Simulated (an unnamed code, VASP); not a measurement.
**Al5Cu in VASP and in the unnamed code**

```
CELL_PARAMETERS angstrom
2.83206 0.00000 0.00000
-1.41603 2.45263 0.00000
0.00000 0.00000 13.62482
ATOMIC_POSITIONS crystal
Al 0.33333 0.66667 0.32350
Al 0.33333 0.66667 0.67650
Al 0.66667 0.33333 0.15080
Al 0.66667 0.33333 0.50000
Al 0.66667 0.33333 0.84920
Cu 0.33333 0.66667 0.00000
```

Alike in both runs: functional PBE; k mesh 6 × 6 × 2; occupations gaussian, width 0.1 eV; no spin polarisation.

The unnamed code relaxed the structure, and its values are those at the end. VASP's run is a single point on that final structure, the one shown.

|  | VASP | unnamed code |
| --- | --- | --- |
| version | VASP 6.6.1 | unnamed code |
| potentials or method | VASP PAW PBE potentials, release 64 (Al, Cu) | scalar-relativistic, plane waves, PAW |
| plane-wave cutoff (eV) | 520 | 420 |
| valence electrons in the cell | 26 | 34 |

```csv
,VASP,unnamed code,unnamed code less VASP
gap on the k mesh at the Fermi level (eV),none,none,-
pressure (GPa),0.3,0.3,-0.07
rms of the force components (eV/Å),0.017,0.012,-0.0043
```

A gap of «none» marks a metal or a gap that the smearing closes. The functional is the same, so the differences come from potentials, cutoffs and numerics. VASP's potentials hold 26 valence electrons a cell and the unnamed code's 34, so a difference there can come from the potentials and not from the codes.

The k mesh is coarse, so the values compare programs but aren't converged.

Run times:

- unnamed code: 11 s of wall time on 1 thread of an Arm Neoverse V2, started by `dft run input.yaml --threads 1 --pin off --max-ram 2560MiB --backend cpu --events-out ev --progress --plain --runs-dir out`.

Each time is that of a single run on a shared host, so it is rough. The unnamed code's time covers its whole relaxation, of 4 steps. The unnamed code was a development build.
